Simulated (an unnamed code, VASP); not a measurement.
**One calculation of Hf, two programs**

Contents of INCAR:

```
SYSTEM = Hf
PREC     = Accurate       ! precision mode
ENCUT    = 520            ! plane-wave cutoff, eV
EDIFF    = 1E-7           ! SCF threshold, eV
ISMEAR   = 0              ! smearing method
SIGMA    = 0.15           ! smearing width, eV
LREAL    = .FALSE.        ! projectors in reciprocal space
LASPH    = .TRUE.         ! aspherical terms in the spheres
NELM     = 100            ! most SCF steps
ALGO     = Fast           ! electronic algorithm
ISIF     = 2              ! what is computed and relaxed
LWAVE    = .FALSE.        ! write WAVECAR
LCHARG   = .TRUE.         ! write CHGCAR
GGA      = PS             ! functional
LELF     = .TRUE.         ! ELF
LVHAR    = .TRUE.       
NBANDS   = 17             ! bands
```

KPOINTS

```
regular mesh
0
G
  18 18 10
  0 0 0
```

POSCAR

```
Hf
1.0
    3.1602689342      0.0000000000      0.0000000000
   -1.5801344671      2.3263422028      0.0000000000
    0.0000000000      0.0000000000      5.7456581652
Hf
2
Direct
    0.3333333333      0.6666666667      0.2500000000
    0.6666666667      0.3333333333      0.7500000000
```

Input for the unnamed code:

```yaml
crystal:
  lattice:
    - [3.1602689342, 0.0, 0.0]
    - [-1.5801344671, 2.3263422028, 0.0]
    - [0.0, 0.0, 5.7456581652]
  atoms:
    - { symbol: Hf, position: [0.3333333333, 0.6666666667, 0.25] }
    - { symbol: Hf, position: [0.6666666667, 0.3333333333, 0.75] }
basis:
  ecutwfc: 420
kpoints:
  mp_grid: { grid: [18, 18, 10] }
hamiltonian:
  xc: pbesol
  pseudopotentials: { kind: paw }
scf:
  occupations: { method: gaussian, width: 0.15 }
output:
  forces: true
  stress: true
  eigenvalues: true
```

Change from the starting cell: strain +e along x and -e along y +0.0750, strain +e along z and -e/2 along x and y +0.1500.

Alike in both runs: task single point; functional PBEsol; k mesh 18 × 18 × 10; occupations gaussian, width 0.15 eV; no spin polarisation.

```csv
,VASP,unnamed code
version,VASP 6.6.1,unnamed code
potentials or method,"VASP PAW PBE potentials, release 64 (Hf_pv)","scalar-relativistic, plane waves, PAW"
plane-wave cutoff (eV),520,420
valence electrons in the cell,20,52
```

The unnamed code gave:

```
gap on the k mesh at the Fermi level (eV)                     : none
pressure (GPa)                                                : 3.5
traceless stress, the component that is largest in VASP (GPa) : 16.96
rms of the force components (eV/Å)                            : 0.143
```

Problem. What did VASP give for the same quantities?

Solution. gap on the k mesh at the Fermi level (eV): none; pressure (GPa): 3.3; traceless stress, the component that is largest in VASP (GPa): 16.95; rms of the force components (eV/Å): 0.144.

VASP's potentials were made for PBE, not for PBEsol. Atom by atom the forces differ by 0.001 eV/Å (rms over components). A gap of «none» marks a metal or a gap that the smearing closes. VASP's potentials hold 20 valence electrons a cell and the unnamed code's 52, so a difference there can come from the potentials and not from the codes.

Neither program's run includes spin-orbit coupling.

Cost of the runs:

- unnamed code: 59 s of wall time on 1 thread of an Arm Neoverse N1, started by `dft run input.yaml --threads 1 --pin off --max-ram 2048MiB --backend cpu --events-out ev --progress --plain --runs-dir out`.

Each run was timed once on a host shared with other jobs, which can slow it. A time includes anything else that the run computed. The unnamed code was a development build.
